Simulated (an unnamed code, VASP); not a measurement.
# One calculation of Ta2Si, two programs

```
Ta Si
1.0
     0.00000    3.02215    3.02215
     3.02215    0.00000    3.02215
     3.02215    3.02215    0.00000
Ta Si
2 1
Direct
  0.25000 0.25000 0.25000
  0.75000 0.75000 0.75000
  0.00000 0.00000 0.00000
```

Alike in both runs: functional PBE; k mesh 6 × 6 × 6; occupations gaussian, width 0.1 eV; no spin polarisation.

The unnamed code relaxed the structure, and its values are those at the end. VASP's run is a single point on that final structure, the one shown.

|  | VASP | unnamed code |
| --- | --- | --- |
| version | VASP 6.6.1 | unnamed code |
| potentials or method | VASP PAW PBE potentials, release 64 (Ta_pv, Si), cutoff 520 eV | scalar-relativistic, plane waves, PAW |
| valence electrons in the cell | 26 | 30 |

```csv
,VASP,unnamed code,unnamed code less VASP
gap on the k mesh at the Fermi level (eV),none,none,-
pressure (GPa),0.4,0.3,-0.06
```

A gap of «none» marks a metal or a gap that the smearing closes. VASP's potentials hold 26 valence electrons a cell and the unnamed code's 30, so a difference there can come from the potentials and not from the codes.

Neither program's run includes spin-orbit coupling.

How long it took:

|  | unnamed code | VASP |
| --- | --- | --- |
| wall time | 4.8 s | not given |
| run on | 1 thread | 1 core |
| processor | Arm Neoverse V1 | Intel Xeon 8259CL |
| launch command | `dft run input.yaml --threads 1 --pin off --max-ram 2560MiB --backend cpu --events-out ev --progress --plain --runs-dir out` | `mpirun -np 1 vasp_std > vasp.out` |

Each time is that of a single run on a host shared with other jobs, which can slow it. The unnamed code's time covers its whole relaxation, of 4 steps. The unnamed code was a development build. These times show the scale of the cost.
